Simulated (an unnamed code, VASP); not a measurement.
## Mg2FeH6: VASP beside the unnamed code

File INCAR:

```
SYSTEM = Mg2FeH6
PREC     = Accurate       ! precision mode
ENCUT    = 520            ! plane-wave cutoff, eV
EDIFF    = 1E-6           ! SCF threshold, eV
ISMEAR   = 0              ! smearing method
SIGMA    = 0.02           ! smearing width, eV
LREAL    = .False.        ! projectors in reciprocal space
LASPH    = .True.         ! aspherical terms in the spheres
NELM     = 60             ! most SCF steps
ALGO     = Normal         ! electronic algorithm
ISIF     = 2              ! what is computed and relaxed
LWAVE    = .False.        ! write WAVECAR
LCHARG   = .False.        ! write CHGCAR
GGA      = CA             ! functional
IBRION   = 2              ! ionic algorithm
NSW      = 50             ! ionic steps
EDIFFG   = -0.01          ! ionic threshold
```

File KPOINTS:

```
regular mesh
0
Gamma
  8 8 8
  0 0 0
```

POSCAR

```
Mg2FeH6
1.0
    0.0000000000      3.0422885700      3.0422885700
    3.0422885700      0.0000000000      3.0422885700
    3.0422885700      3.0422885700      0.0000000000
Mg Fe H
2 1 6
Direct
    0.2500000000      0.2500000000      0.2500000000
    0.7500000000      0.7500000000      0.7500000000
    0.0000000000      0.0000000000      0.0000000000
    0.7511383794      0.2488616206      0.2488616206
    0.2488616206      0.7511383794      0.2488616206
    0.2488616206      0.7511383794      0.7511383794
    0.7511383794      0.2488616206      0.7511383794
    0.2488616206      0.2488616206      0.7511383794
    0.7511383794      0.7511383794      0.2488616206
```

Input for the unnamed code:

```yaml
crystal:
  lattice:
    - [0.0, 3.04228857, 3.04228857]
    - [3.04228857, 0.0, 3.04228857]
    - [3.04228857, 3.04228857, 0.0]
  atoms:
    - { symbol: Mg, position: [0.25, 0.25, 0.25] }
    - { symbol: Mg, position: [0.75, 0.75, 0.75] }
    - { symbol: Fe, position: [0.0, 0.0, 0.0] }
    - { symbol: H, position: [0.7511383794, 0.2488616206, 0.2488616206] }
    - { symbol: H, position: [0.2488616206, 0.7511383794, 0.2488616206] }
    - { symbol: H, position: [0.2488616206, 0.7511383794, 0.7511383794] }
    - { symbol: H, position: [0.7511383794, 0.2488616206, 0.7511383794] }
    - { symbol: H, position: [0.2488616206, 0.2488616206, 0.7511383794] }
    - { symbol: H, position: [0.7511383794, 0.7511383794, 0.2488616206] }
basis:
  ecutwfc: 420
kpoints:
  mp_grid: { grid: [8, 8, 8] }
hamiltonian:
  xc: lda
scf:
  occupations: { method: gaussian, width: 0.02 }
output:
  forces: true
  stress: true
  eigenvalues: true
  write_density: true
  write_potential: true
  elf: true
  volumetric_format: npy
relax:
  adjacent_minimum: "off"
  f_tol: 0.01
  max_steps: 30
```

Alike in both runs: task relaxation of the atoms; functional LDA; k mesh 8 × 8 × 8; occupations gaussian, width 0.02 eV; no spin polarisation.

|  | VASP | unnamed code |
| --- | --- | --- |
| version | VASP 6.6.1 | unnamed code |
| potentials or method | VASP PAW LDA potentials, release 64 (Mg, Fe, H) | scalar-relativistic, plane waves, PAW |
| plane-wave cutoff (eV) | 520 | 420 |
| valence electrons in the cell | 18 | 42 |

```tsv
	VASP	unnamed code	unnamed code less VASP
gap on the k mesh at the Fermi level, each at its own relaxed structure (eV)	1.83	1.86	+0.030
```

LDA's correlation is that of Perdew and Zunger in VASP and of Perdew and Wang (1992) in the unnamed code. VASP's potentials hold 18 valence electrons a cell and the unnamed code's 42, so a difference there can come from the potentials and not from the codes. The unnamed code's warnings: stress scf threshold loose.

Run times:

|  | VASP | unnamed code |
| --- | --- | --- |
| wall time | not given | 12 s |
| run on | 1 core | 2 threads |
| processor | Intel Xeon Platinum 8488C (Sapphire Rapids) | Intel Xeon at 2.5 GHz (Skylake/Cascade Lake) |
| launch command | `mpirun -np 1 vasp_std > vasp.out` | `dft run input.yaml --threads 2 --pin off --max-ram 5120MiB --backend cpu --events-out ev --progress --plain --runs-dir out` |

Each time is that of a single run on a host shared with other jobs, which can slow it. The unnamed code's time covers its whole relaxation, of 4 steps. The unnamed code was a development build.
